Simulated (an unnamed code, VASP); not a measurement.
## Two plane-wave programs on ZrO2

```
Zr O
1.0
     5.15399    0.00000    0.00000
     0.00000    5.22811    0.00000
    -0.87387    0.00000    5.25757
Zr O
4 8
Direct
  0.72369 0.95785 0.79040
  0.72369 0.54215 0.29040
  0.27631 0.45785 0.70960
  0.27631 0.04215 0.20960
  0.06921 0.16629 0.84383
  0.06921 0.33371 0.34383
  0.55070 0.25742 0.02140
  0.44930 0.75742 0.47860
  0.55070 0.24258 0.52140
  0.44930 0.74258 0.97860
  0.93079 0.66629 0.65617
  0.93079 0.83371 0.15617
```

Alike in both runs: task relaxation of cell and atoms; functional PBE; k mesh 4 × 4 × 4; occupations gaussian, width 0.1 eV; no spin polarisation.

|  | VASP | unnamed code |
| --- | --- | --- |
| version | VASP 6.6.1 | unnamed code |
| potentials or method | VASP PAW PBE potentials, release 64 (Zr_sv, O), cutoff 600 eV | scalar-relativistic, plane waves, PAW |
| valence electrons in the cell | 96 | 96 |

```csv
,VASP,unnamed code,unnamed code less VASP
"gap on the k mesh at the Fermi level, each at its own relaxed structure (eV)",3.60,3.60,+0.003
relaxed volume (Å³/atom),12.00,11.99,-0.008
relaxed cell length with the largest relative difference (Å),5.362,5.358,-0.0043
```

How long it took:

- unnamed code: 76 s of wall time on 1 thread of an Arm Neoverse V1, started by `dft run input.yaml --threads 1 --pin off --max-ram 2560MiB --backend cpu --events-out ev --progress --plain --runs-dir out`.

Each time is that of a single run on a shared host, so it is rough. The unnamed code's time covers its whole relaxation, of 4 steps. The unnamed code was a development build.
